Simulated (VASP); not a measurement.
Wanted: the native input for a VASP 6.6.1 run.

* Task: single point
* Functional: PBE
* Potentials or basis: VASP PAW PBE potentials, release 64 (Zr_sv, B, N)
* Cutoff: 600 eV
* k mesh: 8 × 4 × 4
* Occupations: gaussian, width 0.2 eV
* Spin: no spin polarisation
* Dipole correction: no
* Further INCAR settings: ALGO = Normal; EDIFF = 1e-06; NBANDS = 54

The structure of Zr2BN3 lies in POSCAR:

```
Zr2BN3
1.0
    0.0000000000     -3.0652983895      0.0000000000
   -6.1305967789      0.0000000000      0.0000000000
    0.0000000000      0.0000000000     -6.7637008420
Zr B N
4 2 6
Direct
    0.5000000000      0.5000000000      0.2948114768
    0.5000000000      0.0000000000      0.2948114768
    1.0000000000      0.7500000000      0.7051885232
    1.0000000000      0.2500000000      0.7051885232
    1.0000000000      0.5000000000      1.0000000000
    1.0000000000      0.0000000000      1.0000000000
    0.5000000000      0.7500000000      1.0000000000
    0.5000000000      0.2500000000      1.0000000000
    0.5000000000      1.0000000000      0.6381327389
    0.5000000000      0.5000000000      0.6381327389
    1.0000000000      0.7500000000      0.3618672611
    1.0000000000      0.2500000000      0.3618672611
```

One way to write it, as run:

INCAR

```
SYSTEM = Zr2BN3
ALGO = Normal
EDIFF = 1E-6
ENCUT = 600
GGA = PE
GGA_COMPAT = .False.
ISIF = 2
ISMEAR = 0
LASPH = .True.
LCHARG = .False.
LREAL = .False.
LWAVE = .False.
NBANDS = 54
NELM = 120
PREC = Accurate
SIGMA = 0.2
```

KPOINTS

```
k-points
0
Gamma
  8 4 4
  0 0 0
```

Potentials or basis: VASP PAW PBE potentials, release 64 (Zr_sv, B, N).

The run is started by

```bash
$ cat potpaw_PBE.64/Zr_sv/POTCAR potpaw_PBE.64/B/POTCAR potpaw_PBE.64/N/POTCAR > POTCAR
$ mpirun -np 1 vasp_std > vasp.out
```

It gave:

- Pressure: 0.2 GPa
- Largest force: 0.062 eV/Å
- Band gap on the k mesh: zero (bands 42 and 43 overlap by 1.29 eV)

Run time: 11 min on 1 thread of AMD EPYC 9755 128-Core Processor, with other jobs on the host, peak memory 0.4 GiB.
